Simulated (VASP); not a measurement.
Input of a VASP 6.6.1 run:

File POSCAR:

```
HgTe
1.0
    4.6682381834      0.0000000000      0.0000000000
   -2.3341190917      4.0428128578      0.0000000000
    0.0000000000      0.0000000000     10.3912530965
Hg Te
3 3
Direct
    0.6887473652      0.6887473652      0.0000000000
    0.3112526348      0.0000000000      0.6666666667
    0.0000000000      0.3112526348      0.3333333333
    0.5119746987      0.5119746987      0.5000000000
    0.4880253013      0.0000000000      0.1666666667
    0.0000000000      0.4880253013      0.8333333333
```

The input INCAR.step1:

```
SYSTEM = HgTe
PREC = Accurate
ENCUT = 550
ISMEAR = 0
SIGMA = 0.02
LREAL = .FALSE.
LASPH = .TRUE.
NELM = 120
NBANDS = 36
GGA = PE
ALGO = Normal
EDIFF = 1E-5
LWAVE = .TRUE.
LCHARG = .FALSE.
GGA_COMPAT = .FALSE.
```

File INCAR.step2:

```
SYSTEM = HgTe
PREC = Accurate
ENCUT = 550
EDIFF = 1E-6
ISMEAR = 0
SIGMA = 0.02
LREAL = .FALSE.
LASPH = .TRUE.
NELM = 120
ALGO = Normal
ISIF = 2
LWAVE = .FALSE.
LCHARG = .FALSE.
METAGGA = R2SCAN
LMIXTAU = .TRUE.
NBANDS = 36
ISTART = 1
GGA_COMPAT = .FALSE.
```

The input KPOINTS:

```
Automatic mesh
0
G
  6 6 4
  0 0 0
```

Potentials or basis: VASP PAW PBE potentials, release 64 (Hg, Te).

Run with:

```bash
$ cat potpaw_PBE.64/Hg/POTCAR potpaw_PBE.64/Te/POTCAR > POTCAR
$ cp INCAR.step1 INCAR
$ mpirun -np 1 vasp_std > vasp.out
$ cp INCAR.step2 INCAR
$ mpirun -np 1 vasp_std > vasp.out
```

(1) Predict the largest force.

(2) Estimate the pressure.

(3) Predict the band gap on the k mesh.

Results:

(1) 0.035 eV/Å.

(2) 0.1 GPa.

(3) 0.91 eV (least direct gap 1.09 eV).

Caveat: the PAW data sets were made with another functional, which shifts forces and pressure a little; spin-orbit coupling is left out, which moves the levels of the heavy elements.

Cost: the r2SCAN single point behind this (6 atoms in its input) needed 7.5 min (wall time) on one MPI rank of virtual AMD Turin. The host was shared, so the time is rough.
